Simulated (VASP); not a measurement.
# InAs (R3m) in VASP: single point with PBE

Aim: the single point of InAs with PBE.

Everything below comes from runs of VASP 6.6.1. Logs are shortened: lines on timing, memory, paths and dates and some standing lists are left out, and cuts for length are marked.

### Step 1. The cell of the first run

Symmetry: R3m, No. 160, trigonal system. The conventional cell has a = 4.381 Å, b = 4.381 Å, c = 9.981 Å, α = 90.00°, β = 90.00°, γ = 120.00°. Within 3.3 Å of In (site symmetry 3m) lie 4 As at 2.50 to 2.66 Å. Within 3.3 Å of As (site symmetry 3m) lie 4 In at 2.50 to 2.66 Å.

### Step 2. Single point, PBE

File INCAR:

```
SYSTEM = InAs
  PREC = Accurate
  ENCUT = 500
  EDIFF = 1E-6
  ISMEAR = 1
  SIGMA = 0.2
  LREAL = .False.
  LASPH = .True.
  NELM = 120
  ALGO = Normal
  ISIF = 2
  LWAVE = .False.
  LCHARG = .False.
  GGA = PE
  NBANDS = 16
  GGA_COMPAT = .False.
```

File KPOINTS:

```
regular mesh
0
Gamma
  16 16 16
  0 0 0
```

File POSCAR:

```
InAs
1.0
   -0.1445753498      2.9534678592      2.9534678592
    2.9534678592     -0.1445753498      2.9534678592
    2.9534678592      2.9534678592     -0.1445753498
In As
1 1
Direct
    0.0000000000      0.0000000000      0.0000000000
    0.7500000000      0.7500000000      0.7500000000
```

Potentials or basis: VASP PAW PBE potentials, release 64 (In_d, As).

The run is started by

```sh
$ cat potpaw_PBE.64/In_d/POTCAR potpaw_PBE.64/As/POTCAR > POTCAR
$ mpirun -np 1 vasp_std > vasp.out
```

OUTCAR:

```text
SYSTEM = InAs
   PREC = Accurate
   ENCUT = 500
   EDIFF = 1E-6
   ISMEAR = 1
   LREAL = .False.
   LASPH = .True.
   NELM = 120
   ISIF = 2
   GGA = PE

 ion  position               nearest neighbor table
   1  0.000  0.000  0.000-   2 2.50   2 2.66   2 2.66   2 2.66
   2  0.750  0.750  0.750-   1 2.50   1 2.66   1 2.66   1 2.66

  LATTYP: Found a trigonal (rhomboedric) cell.
 ALAT       =     4.1793356915
 COS(alpha) =     0.4505091948

  Lattice vectors:

 A1 = (  -0.1445753498,   2.9534678592,   2.9534678592)
 A2 = (   2.9534678592,  -0.1445753498,   2.9534678592)
 A3 = (   2.9534678592,   2.9534678592,  -0.1445753498)

Analysis of symmetry for initial positions (statically):
=====================================================================
 Subroutine PRICEL returns:
 Original cell was already a primitive cell.

 Routine SETGRP: Setting up the symmetry group for a
 trigonal (rhombohedral) supercell.

 Subroutine GETGRP returns: Found  6 space group operations
 (whereof  6 operations were pure point group operations)
 out of a pool of 12 trial point group operations.

The static configuration has the point symmetry C_3v.

Analysis of symmetry for dynamics (positions and initial velocities):
=====================================================================
 Subroutine PRICEL returns:
 Original cell was already a primitive cell.

 Routine SETGRP: Setting up the symmetry group for a
 trigonal (rhombohedral) supercell.

 Subroutine GETGRP returns: Found  6 space group operations
 (whereof  6 operations were pure point group operations)
 out of a pool of 12 trial point group operations.

The dynamic configuration has the point symmetry C_3v.

 Subroutine INISYM returns: Found  6 space group operations
 (whereof  6 operations are pure point group operations),
 and found     1 'primitive' translations

----------------------------------------------------------------------------------------

                                     Primitive cell

  volume of cell :      55.3064

  direct lattice vectors                    reciprocal lattice vectors
    -0.144575350  2.953467859  2.953467859    -0.157342930  0.165441464  0.165441464
     2.953467859 -0.144575350  2.953467859     0.165441464 -0.157342930  0.165441464
     2.953467859  2.953467859 -0.144575350     0.165441464  0.165441464 -0.157342930

  length of vectors
     4.179335692  4.179335692  4.179335692     0.281954879  0.281954879  0.281954879

  position of ions in fractional coordinates (direct lattice)
[... 79 lines left out ...]
   EDIFF  = 0.1E-05   stopping-criterion for ELM
   LREAL  =      F    real-space projection
   EDIFFG = 0.1E-04   stopping-criterion for IOM
   NSW    =      0    number of steps for IOM
   IBRION =     -1    ionic relax: 0-MD 1-quasi-New 2-CG
   NFREE  =      0    steps in history (QN), initial steepest desc. (CG)
   ISIF   =      2    stress and relaxation
   ISYM   =      2    0-nonsym 1-usesym 2-fastsym
   POTIM  = 0.5000    time-step for ionic-motion
   TEBEG  =    0.0;   TEEND  =   0.0 temperature during run
   PSTRESS=    0.0 pullay stress
   NELECT =      18.0000    total number of electrons
   NUPDOWN=      -1.0000    fix difference up-down
   EMIN   =  10.00;   EMAX   =-10.00  energy-range for DOS
   EFERMI =   0.00;   METHOD = LEGACY
   ISMEAR =     1;   SIGMA  =   0.20  broadening in eV -4-tet -1-fermi 0-gaus
   EFERMI_NEDOS =   21; number of points for ismear=-14 and -15
   IALGO  =     38    algorithm
   IMIX   =      4    mixing-type and parameters
     AMIX     =   0.40;   BMIX     =  1.00
     AMIX_MAG =   1.60;   BMIX_MAG =  1.00
  volume/ion in A,a.u.               =      27.65       186.61
  Fermi-wavevector in a.u.,A,eV,Ry     =   1.126092  2.128005 17.253320  1.268083
  Thomas-Fermi vector in A             =   2.262772
   LORBIT       =      0    0 simple, 1 ext, 2 COOP (PROOUT), +10 PAW based schemes
   GGA     = PE    functional components
   LHFCALC =     F    Hartree Fock is set to
   AEXX    =    0.0000 exact exchange contribution
   IVDW    =     0    specifies the selected vdW correction
   LEPSILON=     F    determine dielectric tensor
   LRPA    =     F    only Hartree local field effects (RPA)
 non-spin polarized calculation
 Methfessel and Paxton  Order N= 1 SIGMA  =   0.20
  energy-cutoff  :      500.00
  volume of cell :       55.31
 maximum number of plane-waves:      1419
   NGX = 15   NGY = 15   NGZ = 15

 number of electron      18.0000011 magnetization

 Free energy of the ion-electron system (eV)
  ---------------------------------------------------
  ext. energy  EPLUGINS =         0.00000000
  ---------------------------------------------------
  free energy    TOTEN  =        -7.59028904 eV

  energy without entropy =       -7.59087213  energy(sigma->0) =       -7.59048341

 E-fermi :   4.5574     XC(G=0):  -9.0908

 val. band max:        4.5099280514   @ k =   0.0625   0.0000  -0.0000
 cond. band min:       4.6373895684   @ k =   0.0000   0.0000   0.0000
 fundamental gap:      0.1274615170
 Fermi energy:         4.5574279654

 k-point     1 :       0.0000    0.0000    0.0000
  band No.  band energies     occupation
      1      -9.9418      2.00000
      2      -9.8914      2.00000
      3      -9.8914      2.00000
      4      -9.7752      2.00000
      5      -9.7752      2.00000
      6      -7.3642      2.00000
[... 433 lines left out ...]
      3      -9.8876      2.00000
      4      -9.7761      2.00000
      5      -9.7743      2.00000
      6      -7.2638      2.00000
[... 8 lines left out ...]
     15      13.4571      0.00000
     16      13.6316      0.00000

 [... further k-points ...]

------------------------ aborting loop because EDIFF is reached ----------------------------------------

  FORCE on cell =-STRESS in cart. coord.  units (eV):
  Direction    XX          YY          ZZ          XY          YZ          ZX
  --------------------------------------------------------------------------------------
  -------------------------------------------------------------------------------------
  Total        1.5582457      1.5582457      1.5582457      1.1929790      1.1929790      1.1929790
  in kB       45.1409977     45.1409977     45.1409977     34.5595466     34.5595466     34.5595466
  external PRESSURE =      45.1409977 kB  Pullay stress =       0.0000000 kB

 VOLUME and BASIS-vectors are now :
 -----------------------------------------------------------------------------
  energy-cutoff  :      500.00
  volume of cell :       55.31
      direct lattice vectors                 reciprocal lattice vectors
    -0.144575350  2.953467859  2.953467859    -0.157342930  0.165441464  0.165441464
     2.953467859 -0.144575350  2.953467859     0.165441464 -0.157342930  0.165441464
     2.953467859  2.953467859 -0.144575350     0.165441464  0.165441464 -0.157342930

 POSITION                                       TOTAL-FORCE (eV/Angst)
 -----------------------------------------------------------------------------------
      0.00000      0.00000      0.00000         0.543911      0.543911      0.543911
      4.32177      4.32177      4.32177        -0.543911     -0.543911     -0.543911
 -----------------------------------------------------------------------------------
    total drift:                                0.000463      0.000463      0.000463

  FREE ENERGIE OF THE ION-ELECTRON SYSTEM (eV)
  ---------------------------------------------------
  free  energy   TOTEN  =        -7.5902890417 eV

  energy  without entropy=       -7.5908721325  energy(sigma->0) =       -7.59048341
```

OSZICAR:

```text
N       E                     dE             d eps       ncg     rms          rms(c)
DAV:   1     0.111710743310E+03    0.11171E+03   -0.81596E+03 13416   0.118E+03
DAV:   2    -0.325483167708E+00   -0.11204E+03   -0.10749E+03 14872   0.289E+02
DAV:   3    -0.768211546919E+01   -0.73566E+01   -0.73245E+01 17136   0.740E+01
DAV:   4    -0.786755737419E+01   -0.18544E+00   -0.18540E+00 16824   0.131E+01
DAV:   5    -0.787574966327E+01   -0.81923E-02   -0.81922E-02 19512   0.231E+00    0.462E+00
DAV:   6    -0.761438397724E+01    0.26137E+00   -0.38417E-01 20984   0.105E+01    0.255E+00
DAV:   7    -0.758842710908E+01    0.25957E-01   -0.12370E-01 18112   0.311E+00    0.739E-01
DAV:   8    -0.758948104053E+01   -0.10539E-02   -0.14215E-02 16736   0.133E+00    0.221E-01
DAV:   9    -0.759008420377E+01   -0.60316E-03   -0.10505E-03 17080   0.267E-01    0.120E-01
DAV:  10    -0.759024171717E+01   -0.15751E-03   -0.20798E-04 17456   0.212E-01    0.644E-02
DAV:  11    -0.759028949334E+01   -0.47776E-04   -0.11045E-04 16096   0.124E-01    0.384E-02
DAV:  12    -0.759028904168E+01    0.45166E-06   -0.71872E-06 16728   0.323E-02
   1 F= -.75902890E+01 E0= -.75904834E+01  d E =0.583091E-03
```

Wall time 3.1 min (1 thread of Oxide Virtual Turin-like, shared host); peak memory 0.43 GiB.

What came out:

| Property | Result |
| --- | --- |
| Free energy | -7.5903 eV |
| Pressure | 4.5 GPa |
| Largest force | 0.942 eV/Å |
| Band gap on the k mesh | 0.13 eV (least direct gap 0.19 eV) |

Forces on the atoms (eV/Å):
```
In   0.544  0.544  0.544
As  -0.544 -0.544 -0.544
```

Levels at points of the mesh, in eV from the valence-band top:
```csv
k point,band 6,band 7,band 8,band 9,band 10,band 11,band 12,band 13
"(0.00, 0.00, 0.00)",-11.87,-0.32,-0.06,-0.06,0.13,3.60,3.60,4.65
"(0.50, 0.00, 0.00)",-10.50,-5.75,-0.90,-0.88,1.07,4.45,5.13,6.88
"(0.50, 0.50, 0.00)",-9.86,-5.84,-2.53,-2.10,1.44,2.18,8.57,9.18
"(0.50, 0.50, 0.50)",-10.11,-5.84,-1.27,-1.27,0.55,4.41,4.41,6.68
```

Caveat: the cell stands under pressure; semilocal functionals underestimate gaps, and a narrow one can read as zero; spin-orbit coupling is left out, which moves the levels of the heavy elements. A k mesh can miss the band edges.
